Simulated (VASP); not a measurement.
Runs of VASP 6.6.1 on BN. The structure is that of space group P6_3/mmc (No. 194), or close to it. The cells are those of the table. 

| task | cell | k mesh | smearing | gap on the mesh (eV) | pressure (GPa) | relaxed volume (Å³/atom) |
| --- | --- | --- | --- | --- | --- | --- |
| single point | a = 2.550, b = 2.550, c = 4.210 Å, angles 90.0, 90.0, 120.0°, 4 atoms | 9 × 9 × 4 | gaussian 0.1 eV | 3.21 | 28.9 | - |
| single point | a = 2.511, b = 2.511, c = 8.465 Å, angles 90.0, 90.0, 120.0°, 4 atoms | 12 × 12 × 4 | gaussian 0.02 eV | 4.37 | (b) | - |
| relaxation of cell and atoms | relaxed from a = 2.550, b = 2.550, c = 4.210 Å, angles 90.0, 90.0, 120.0°, 4 atoms | 9 × 9 × 6 | gaussian 0.1 eV | (a) | -0.5 | 7.98 |
| relaxation of cell and atoms | relaxed from a = 2.512, b = 2.512, c = 7.827 Å, angles 90.0, 90.0, 120.0°, 4 atoms | 12 × 12 × 4 | gaussian 0.02 eV | 4.51 | 0.0 | 10.76 |

Alike in all rows: level PBE; potentials or basis VASP PAW PBE potentials, release 64 (B, N); no spin polarisation; cutoff (eV) 600.

Estimate the missing entries.

(a) 4.15; (b) 0.1.

Caveats: this functional lacks dispersion, which binds layers or chains, so the pressure and a relaxed spacing across them are unreliable (at least some runs); the stress differs along the axes, from 6 to 74 GPa (at least some runs); the volume moved by over 15 % at a fixed basis, so the end points are rough (at least some runs).

A k mesh can miss the band edges.

Wall times with 4 atoms in the input: PBE single point (2 runs), 8.7 to 36 s each; PBE cell relaxation (2 runs), 72 s to 2.7 min each. They ran on one MPI rank of Intel Xeon (Emerald Rapids) or Intel Xeon 8481C. Launch command: `mpirun -np 1 vasp_std > vasp.out`. Each time covers all that its run computed. The hosts were shared with other jobs.
